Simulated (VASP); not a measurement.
Input of a VASP 6.6.1 run:

File INCAR:

```
SYSTEM = SrVO3
PREC = Accurate
ENCUT = 600
EDIFF = 1E-6
ISMEAR = -1
SIGMA = 0.1
LREAL = .False.
LASPH = .True.
NELM = 200
ALGO = Normal
ISIF = 2
LWAVE = .False.
LCHARG = .False.
MAGMOM = 0 0 0 0 0 0 0 0 0 0 0 0 0 0 0
LORBIT = 11
LSORBIT = .True.
GGA_COMPAT = .False.
LORBMOM = .True.
LMAXMIX = 4
GGA = PS
NBANDS = 56
```

KPOINTS

```
Automatic mesh
0
Gamma
  5 5 5
  0 0 0
```

File POSCAR:

```
SrVO3
1.0
    3.8123019753      0.0000000000      0.0000000000
    0.0000000000      3.8123019753      0.0000000000
    0.0000000000      0.0000000000      3.8123019753
O V Sr
3 1 1
Direct
    0.5000000000      0.5000000000      0.0000000000
    0.0000000000      0.5000000000      0.5000000000
    0.5000000000      0.0000000000      0.5000000000
    0.5000000000      0.5000000000      0.5000000000
    0.0000000000      0.0000000000      0.0000000000
```

Potentials or basis: VASP PAW PBE potentials, release 64 (O, V_sv, Sr_sv).

Command:

```sh
$ cat potpaw_PBE.64/O/POTCAR potpaw_PBE.64/V_sv/POTCAR potpaw_PBE.64/Sr_sv/POTCAR > POTCAR
$ mpirun -np 1 vasp_ncl > vasp.out
```

(1) Estimate the net moment.

(2) Estimate the pressure.

Answers

(1) 0.00 μB per cell.

(2) 0.8 GPa.

Caveat: the PAW data sets were made with another functional, which shifts forces and pressure a little.

The PBEsol single point with spin-orbit coupling behind this (5 atoms in its input) took 3.2 min of wall time on one MPI rank of Intel Xeon 8259CL. The host was shared, so the time is rough.
